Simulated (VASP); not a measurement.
# Ru (Pm-3m) in VASP: notebook

The runs below take Ru through density of states, electric field gradients, with PBE.

Program: VASP 6.6.1. These are calculated values, not measurements. Logs are shortened: lines on timing, memory, paths and dates and some standing lists are left out, and cuts for length are marked.

### Step 1. The cell of the first run

Symmetry: Pm-3m, No. 221, cubic system. The conventional cell has a = 2.512 Å, b = 2.512 Å, c = 2.512 Å, α = 90.00°, β = 90.00°, γ = 90.00°. Ru (site symmetry m-3m) has 6 Ru at 2.51 Å within 3.3 Å.

### Step 2. Density of states, PBE

POSCAR

```
Ru
1.0
    2.5115441295      0.0000000000      0.0000000000
    0.0000000000      2.5115441295      0.0000000000
    0.0000000000      0.0000000000      2.5115441295
Ru
1
Direct
    0.0000000000      0.0000000000      0.0000000000
```

INCAR.step1

```
SYSTEM = Ru
PREC = Accurate
ENCUT = 520
EDIFF = 1E-7
ISMEAR = -1
SIGMA = 0.08
LREAL = .FALSE.
LASPH = .TRUE.
NELM = 60
ALGO = Normal
ISIF = 2
LWAVE = .FALSE.
LCHARG = .TRUE.
LMAXMIX = 4
GGA = PE
NBANDS = 13
```

KPOINTS.step1

```
Automatic mesh
0
G
  13 13 13
  0 0 0
```

INCAR.step2

```
SYSTEM = Ru
PREC = Accurate
ENCUT = 520
EDIFF = 1E-7
ISMEAR = -5
SIGMA = 0.08
LREAL = .FALSE.
LASPH = .TRUE.
NELM = 60
ALGO = Normal
ISIF = 2
LWAVE = .FALSE.
LCHARG = .FALSE.
LMAXMIX = 4
GGA = PE
LORBIT = 11
NBANDS = 13
NEDOS = 1001
ICHARG = 11
```

KPOINTS.step2

```
Automatic mesh
0
G
  20 20 20
  0 0 0
```

Potentials or basis: VASP PAW PBE potentials, release 64 (Ru_pv).

Run with:

```bash
$ cat potpaw_PBE.64/Ru_pv/POTCAR > POTCAR
$ cp INCAR.step1 INCAR
$ cp KPOINTS.step1 KPOINTS
$ mpirun -np 1 vasp_std > vasp.out
$ cp INCAR.step2 INCAR
$ cp KPOINTS.step2 KPOINTS
$ mpirun -np 1 vasp_std > vasp.out
```

OUTCAR:

```text
SYSTEM = Ru
   PREC = Accurate
   ENCUT = 520
   EDIFF = 1E-7
   ISMEAR = -5
   LREAL = .FALSE.
   LASPH = .TRUE.
   NELM = 60
   ISIF = 2
   GGA = PE
   LORBIT = 11
   ICHARG = 11

 ion  position               nearest neighbor table
   1  0.000  0.000  0.000-

  LATTYP: Found a simple cubic cell.
 ALAT       =     2.5115441295

  Lattice vectors:

 A1 = (   2.5115441295,   0.0000000000,   0.0000000000)
 A2 = (   0.0000000000,   2.5115441295,   0.0000000000)
 A3 = (   0.0000000000,   0.0000000000,   2.5115441295)

Analysis of symmetry for initial positions (statically):
=====================================================================
 Subroutine PRICEL returns:
 Original cell was already a primitive cell.

 Routine SETGRP: Setting up the symmetry group for a
 simple cubic supercell.

 Subroutine GETGRP returns: Found 48 space group operations
 (whereof 48 operations were pure point group operations)
 out of a pool of 48 trial point group operations.

The static configuration has the point symmetry O_h .

Analysis of symmetry for dynamics (positions and initial velocities):
=====================================================================
 Subroutine PRICEL returns:
 Original cell was already a primitive cell.

 Routine SETGRP: Setting up the symmetry group for a
 simple cubic supercell.

 Subroutine GETGRP returns: Found 48 space group operations
 (whereof 48 operations were pure point group operations)
 out of a pool of 48 trial point group operations.

The dynamic configuration has the point symmetry O_h .

 Subroutine INISYM returns: Found 48 space group operations
 (whereof 48 operations are pure point group operations),
 and found     1 'primitive' translations

----------------------------------------------------------------------------------------

                                     Primitive cell

  volume of cell :      15.8425

  direct lattice vectors                    reciprocal lattice vectors
     2.511544129  0.000000000  0.000000000     0.398161429  0.000000000  0.000000000
     0.000000000  2.511544129  0.000000000     0.000000000  0.398161429  0.000000000
     0.000000000  0.000000000  2.511544129     0.000000000  0.000000000  0.398161429

  length of vectors
     2.511544129  2.511544129  2.511544129     0.398161429  0.398161429  0.398161429

  position of ions in fractional coordinates (direct lattice)
     0.000000000  0.000000000  0.000000000

  ion indices of the primitive-cell ions
   primitive index   ion index
                 1           1

----------------------------------------------------------------------------------------

 KPOINTS: Automatic mesh

Automatic generation of k-mesh.
 Grid dimensions read from file:
 generate k-points for:   20   20   20

 Generating k-lattice:

  Cartesian coordinates                     Fractional coordinates (reciprocal lattice)
     0.019908071  0.000000000  0.000000000     0.050000000  0.000000000  0.000000000
     0.000000000  0.019908071  0.000000000     0.000000000  0.050000000  0.000000000
     0.000000000  0.000000000  0.019908071     0.000000000  0.000000000  0.050000000

  Length of vectors
     0.019908071  0.019908071  0.019908071

  Shift w.r.t. Gamma in fractional coordinates (k-lattice)
     0.000000000  0.000000000  0.000000000

 TETIRR: Found   3982 inequivalent tetrahedra from    48000

 Subroutine IBZKPT returns following result:
 ===========================================

 Found    286 irreducible k-points:

 Following reciprocal coordinates:
            Coordinates               Weight
  0.000000  0.000000  0.000000      1.000000
  0.050000  0.000000  0.000000      6.000000
  0.100000  0.000000  0.000000      6.000000
  0.150000  0.000000  0.000000      6.000000
  0.200000  0.000000  0.000000      6.000000
  0.250000  0.000000  0.000000      6.000000
[... 16 lines left out ...]
  0.150000  0.100000  0.000000     24.000000
  0.200000  0.100000  0.000000     24.000000
 [... further k-points ...]
   k-points           NKPTS =    286   k-points in BZ     NKDIM =    286   number of bands    NBANDS=     13
   number of dos      NEDOS =   1001   number of ions     NIONS =      1
   total plane-waves  NPLWV =   8000
   dimension x,y,z NGX =    20 NGY =   20 NGZ =   20
   dimension x,y,z NGXF=    40 NGYF=   40 NGZF=   40
   ions per type =               1
   NGX,Y,Z   is equivalent  to a cutoff of  13.24, 13.24, 13.24 a.u.
   NGXF,Y,Z  is equivalent  to a cutoff of  26.48, 26.48, 26.48 a.u.
 SYSTEM =  Ru
   PREC   = accura    normal or accurate (medium, high low for compatibility)
   ISTART =      0    job   : 0-new  1-cont  2-samecut
   ICHARG =     11    charge: 1-file 2-atom 10-const
   ISPIN  =      1    spin polarized calculation?
   LNONCOLLINEAR =      F non collinear calculations
   LSORBIT =      F    spin-orbit coupling
   LASPH  =      T    aspherical Exc in radial PAW
   ENCUT  =  520.0 eV  38.22 Ry    6.18 a.u.   4.67  4.67  4.67*2*pi/ulx,y,z
   NELM   =     60;   NELMIN=  2; NELMDL=  0     # of ELM steps
   EDIFF  = 0.1E-06   stopping-criterion for ELM
   LREAL  =      F    real-space projection
   EDIFFG = 0.1E-05   stopping-criterion for IOM
   NSW    =      0    number of steps for IOM
   IBRION =     -1    ionic relax: 0-MD 1-quasi-New 2-CG
   NFREE  =      0    steps in history (QN), initial steepest desc. (CG)
   ISIF   =      2    stress and relaxation
   ISYM   =      2    0-nonsym 1-usesym 2-fastsym
   POTIM  = 0.5000    time-step for ionic-motion
   TEBEG  =    0.0;   TEEND  =   0.0 temperature during run
   PSTRESS=    0.0 pullay stress
   NELECT =      14.0000    total number of electrons
   NUPDOWN=      -1.0000    fix difference up-down
   EMIN   =  10.00;   EMAX   =-10.00  energy-range for DOS
   EFERMI =   0.00;   METHOD = LEGACY
   ISMEAR =    -5;   SIGMA  =   0.08  broadening in eV -4-tet -1-fermi 0-gaus
   EFERMI_NEDOS =   21; number of points for ismear=-14 and -15
   IALGO  =     38    algorithm
   IMIX   =      4    mixing-type and parameters
     AMIX     =   0.40;   BMIX     =  1.00
     AMIX_MAG =   1.60;   BMIX_MAG =  1.00
  volume/ion in A,a.u.               =      15.84       106.91
  Fermi-wavevector in a.u.,A,eV,Ry     =   1.571002  2.968763 33.579815  2.468047
  Thomas-Fermi vector in A             =   2.672651
   LORBIT       =     11    0 simple, 1 ext, 2 COOP (PROOUT), +10 PAW based schemes
   GGA     = PE    functional components
   LHFCALC =     F    Hartree Fock is set to
   AEXX    =    0.0000 exact exchange contribution
   IVDW    =     0    specifies the selected vdW correction
   LEPSILON=     F    determine dielectric tensor
   LRPA    =     F    only Hartree local field effects (RPA)
 non-spin polarized calculation
 Fermi weights with tetrahedron method with Bloechl corrections
  energy-cutoff  :      520.00
  volume of cell :       15.84
 maximum number of plane-waves:       449
 NGX is ok and might be reduce to    20

 number of electron      13.9999997 magnetization

 Free energy of the ion-electron system (eV)
  ---------------------------------------------------
  ext. energy  EPLUGINS =         0.00000000
  ---------------------------------------------------
  free energy    TOTEN  =        -8.10174636 eV

  energy without entropy =       -8.10174636  energy(sigma->0) =       -8.10174636

 E-fermi :  10.5262     XC(G=0): -13.0195

 val. band max:       10.5242711297   @ k =   0.4000   0.3500   0.3000
 cond. band min:      10.4102465777   @ k =   0.3000   0.2000   0.0000
 fundamental gap:     -0.1140245521
 Fermi energy:        10.5261500922

 k-point     1 :       0.0000    0.0000    0.0000
  band No.  band energies     occupation
      1     -31.9210      2.00000
      2     -31.9210      2.00000
      3     -31.9210      2.00000
      4       3.3644      2.00000
      5       5.1707      2.00000
      6       5.1707      2.00000
      7      12.0904      0.00000
      8      12.0904      0.00000
      9      12.0904      0.00000
     10      21.4203      0.00000
     11      27.1231      0.00000
     12      27.1231      0.00000
     13      27.1231      0.00000

 k-point     2 :       0.0500    0.0000    0.0000
  band No.  band energies     occupation
      1     -31.9479      2.00000
      2     -31.9187      2.00000
      3     -31.9187      2.00000
      4       3.4417      2.00000
      5       5.1875      2.00000
      6       5.2476      2.00000
      7      12.0101      0.00000
      8      12.0101      0.00000
      9      12.0964      0.00000
     10      21.4201      0.00000
     11      26.6303      0.00000
     12      27.2657      0.00000
     13      27.2657      0.00000

 k-point     3 :       0.1000    0.0000    0.0000
  band No.  band energies     occupation
      1     -32.0256      2.00000
      2     -31.9121      2.00000
      3     -31.9121      2.00000
      4       3.6591      2.00000
      5       5.2367      2.00000
      6       5.4845      2.00000
      7      11.7843      0.00000
      8      11.7843      0.00000
      9      12.1141      0.00000
     10      21.4201      0.00000
     11      25.4672      0.00000
     12      27.6763      0.00000
     13      27.6763      0.00000

 k-point     4 :       0.1500    0.0000    0.0000
  band No.  band energies     occupation
      1     -32.1455      2.00000
      2     -31.9019      2.00000
      3     -31.9019      2.00000
      4       3.9785      2.00000
      5       5.3145      2.00000
      6       5.8946      2.00000
      7      11.4507      0.00000
      8      11.4507      0.00000
      9      12.1417      0.00000
     10      21.4200      0.00000
     11      24.0645      0.00000
     12      28.3096      0.00000
     13      28.3096      0.00000

 k-point     5 :       0.2000    0.0000    0.0000
  band No.  band energies     occupation
      1     -32.2944      2.00000
      2     -31.8890      2.00000
      3     -31.8890      2.00000
      4       4.3527      2.00000
      5       5.4145      2.00000
      6       6.4824      2.00000
      7      11.0574      0.00000
      8      11.0574      0.00000
      9      12.1767      0.00000
     10      21.4194      0.00000
     11      22.6445      0.00000
     12      29.1063      0.00000
     13      29.1063      0.00000
[... 257 lines left out ...]
 k-point    22 :       0.1000    0.1000    0.0000
  band No.  band energies     occupation
      1     -32.0210      2.00000
      2     -32.0118      2.00000
      3     -31.9033      2.00000
      4       3.9558      2.00000
      5       5.4339      2.00000
      6       5.6577      2.00000
      7      11.4683      0.00000
      8      11.7605      0.00000
      9      11.8639      0.00000
     10      21.4201      0.00000
     11      25.8393      0.00000
     12      26.0463      0.00000
     13      28.2329      0.00000

 k-point    23 :       0.1500    0.1000    0.0000
  band No.  band energies     occupation
      1     -32.1360      2.00000
      2     -32.0053      2.00000
      3     -31.8931      2.00000
      4       4.2713      2.00000
      5       5.5549      2.00000
      6       6.0166      2.00000
      7      11.1312     -0.02776
      8      11.4700      0.00000
      9      11.8570      0.00000
     10      21.4200      0.00000
     11      24.5114      0.00000
     12      26.4598      0.00000
     13      28.8706      0.00000

 k-point    24 :       0.2000    0.1000    0.0000
  band No.  band energies     occupation
      1     -32.2842      2.00000
      2     -31.9918      2.00000
      3     -31.8803      2.00000
      4       4.6326      2.00000
      5       5.6711      2.00000
      6       6.5754      2.00000
      7      10.7514      0.00990
      8      11.0857      0.00000
      9      11.8927      0.00000
     10      21.4197      0.00000
     11      23.0712      0.00000
     12      27.0603      0.00000
     13      29.6737      0.00000

 [... further k-points ...]

------------------------ aborting loop because EDIFF is reached ----------------------------------------

  FORCE on cell =-STRESS in cart. coord.  units (eV):
  Direction    XX          YY          ZZ          XY          YZ          ZX
  --------------------------------------------------------------------------------------
  -------------------------------------------------------------------------------------
  Total        0.0610511      0.0610511      0.0610511      0.0000000     -0.0000000      0.0000000
  in kB        6.1742098      6.1742098      6.1742098      0.0000000     -0.0000000      0.0000000
  external PRESSURE =       6.1742098 kB  Pullay stress =       0.0000000 kB

 VOLUME and BASIS-vectors are now :
 -----------------------------------------------------------------------------
  energy-cutoff  :      520.00
  volume of cell :       15.84
      direct lattice vectors                 reciprocal lattice vectors
     2.511544129  0.000000000  0.000000000     0.398161429  0.000000000  0.000000000
     0.000000000  2.511544129  0.000000000     0.000000000  0.398161429  0.000000000
     0.000000000  0.000000000  2.511544129     0.000000000  0.000000000  0.398161429

 POSITION                                       TOTAL-FORCE (eV/Angst)
 -----------------------------------------------------------------------------------
      0.00000      0.00000      0.00000         0.000000      0.000000      0.000000
 -----------------------------------------------------------------------------------
    total drift:                                0.000000      0.000000     -0.000000

  FREE ENERGIE OF THE ION-ELECTRON SYSTEM (eV)
  ---------------------------------------------------
  free  energy   TOTEN  =        -8.1017463630 eV

  energy  without entropy=       -8.1017463630  energy(sigma->0) =       -8.10174636

 total charge

# of ion       s       p       d       tot
------------------------------------------
    1        0.394   6.203   6.078  12.674
```

Run time: 19 s. Hardware: 1 thread of Intel Xeon 6975P-C (Granite Rapids), shared host; peak memory 0.17 GiB.

What came out:

```yaml
Valence_electrons_inside_the_program's_atomic_spheres: Ru 12.67
```

Caveat: tetrahedron occupations give inexact forces and stress in metals.

(Part 1 of 3 ends here.)
